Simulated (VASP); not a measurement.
Input of a VASP 6.6.1 run:

The input INCAR:

```
SYSTEM = La
PREC = Accurate
ENCUT = 520
EDIFF = 1E-6
ISMEAR = 0
SIGMA = 0.1
LREAL = .FALSE.
LASPH = .TRUE.
NELM = 60
ALGO = Fast
ISIF = 2
LWAVE = .FALSE.
LCHARG = .FALSE.
GGA = PE
NBANDS = 18
```

The input KPOINTS:

```
regular mesh
0
G
  15 15 8
  0 0 0
```

File POSCAR:

```
La
1.0
    3.6809798559      0.0000000000      0.0000000000
   -1.8404899280      3.1878220660      0.0000000000
    0.0000000000      0.0000000000      6.0285572379
La
2
Direct
    0.3333333333      0.6666666667      0.2500000000
    0.6666666667      0.3333333333      0.7500000000
```

Potentials or basis: VASP PAW PBE potentials, release 64 (La).

Command:

```sh
$ cat potpaw_PBE.64/La/POTCAR > POTCAR
$ mpirun -np 1 vasp_std > vasp.out
```

Question: What does it give for the band gap on the k mesh?

Answer: Zero (bands 11 and 12 overlap by 1.54 eV).

Question: Predict the pressure.

Answer: 1.7 GPa.

Caveat: spin-orbit coupling is left out, which moves the levels of the heavy elements.

Run time: the PBE single point behind this (2 atoms in its input) took 8.2 min on one MPI rank of Intel Xeon Platinum 8259CL (Skylake/Cascade Lake). The host was shared with other jobs.
